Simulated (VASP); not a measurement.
# CoPdO2: relaxation of shape and atoms at fixed volume with PBE

CoPdO2:

```
Co Pd O
1.0
     1.45188    0.83824    6.00964
    -1.45188    0.83824    6.00964
     0.00000   -1.67648    6.00964
Co Pd O
1 1 2
Cartesian
  0.0000 0.0000 9.0145
  0.0000 0.0000 0.0000
  0.0000 0.0000 15.9901
  0.0000 0.0000 2.0388
```

```
Program                : VASP 6.6.1
Task                   : relaxation of shape and atoms at fixed volume
Functional             : PBE
Potentials or basis    : VASP PAW PBE potentials, release 64 (Co, Pd, O)
Cutoff                 : 600 eV
k mesh                 : 14 × 14 × 14
Occupations            : gaussian, width 0.05 eV
Spin                   : no spin polarisation
Dipole correction      : no
Further INCAR settings : ALGO = Normal; EDIFF = 1e-06; IBRION = 2; EDIFFG = -0.01; NSW = 60; ISIF = 4
```

```json
{"Energy gained by relaxing": "0.1 meV/atom", "Ionic steps": "6", "Pressure after relaxing": "-7.3 GPa", "Band gap on the k mesh": "zero (an odd number of electrons rules out a gap without spin polarisation)"}
```

The path:
| step | energy change (eV) | largest force (eV/Å) | pressure (GPa) | volume (Å³) |
| --- | --- | --- | --- | --- |
| 1 | 0.0000 | 0.0207 | -7.56 | 43.88 |
| 2 | -0.0006 | 0.0270 | -7.38 | 43.88 |
| 3 | -0.0006 | 0.0273 | -7.28 | 43.88 |
| 4 | -0.0006 | 0.0289 | -7.32 | 43.88 |
| 5 | -0.0006 | 0.0287 | -7.33 | 43.88 |
| 6 | -0.0006 | 0.0015 | -7.34 | 43.88 |

Final structure:
```xyz
4
Lattice="1.4541 0.8395 5.9909 -1.4541 0.8395 5.9909 0.0000 -1.6791 5.9909" Properties=species:S:1:pos:R:3 pbc="T T T"
Co    0.0000    0.0000    8.9864
Pd    0.0000    0.0000    0.0000
O     0.0000    0.0000   15.9378
O     0.0000    0.0000    2.0351
```

Levels at points of the mesh, in eV from the Fermi level:
| k point | band 13 | band 14 | band 15 | band 16 | band 17 | band 18 | band 19 |
| --- | --- | --- | --- | --- | --- | --- | --- |
| (0.00, 0.00, 0.00) | -1.66 | -1.42 | -1.42 | -0.92 | 1.91 | 1.91 | 2.60 |
| (0.50, 0.00, 0.00) | -1.05 | -0.81 | -0.46 | 0.62 | 1.09 | 1.52 | 3.44 |
| (0.50, 0.50, 0.00) | -1.04 | -0.88 | -0.46 | 0.00 | 1.79 | 1.80 | 3.46 |
| (0.50, 0.50, 0.50) | -1.53 | -0.82 | -0.82 | -0.52 | 1.65 | 1.65 | 3.82 |

It took 27 min on 1 thread of Intel(R) Xeon(R) 6975P-C (Granite Rapids), with other jobs on the host, peak memory 0.63 GiB.

Caveat: an odd number of electrons without spin polarisation forces a metal; a magnetic or distorted state may lie lower; the run has no spin polarisation; semilocal functionals often make such compounds metallic where correlation or magnetic order opens a gap, which also shifts bond lengths. Spin polarisation is off, so any magnetic state and its effect on volume and gap are missing.
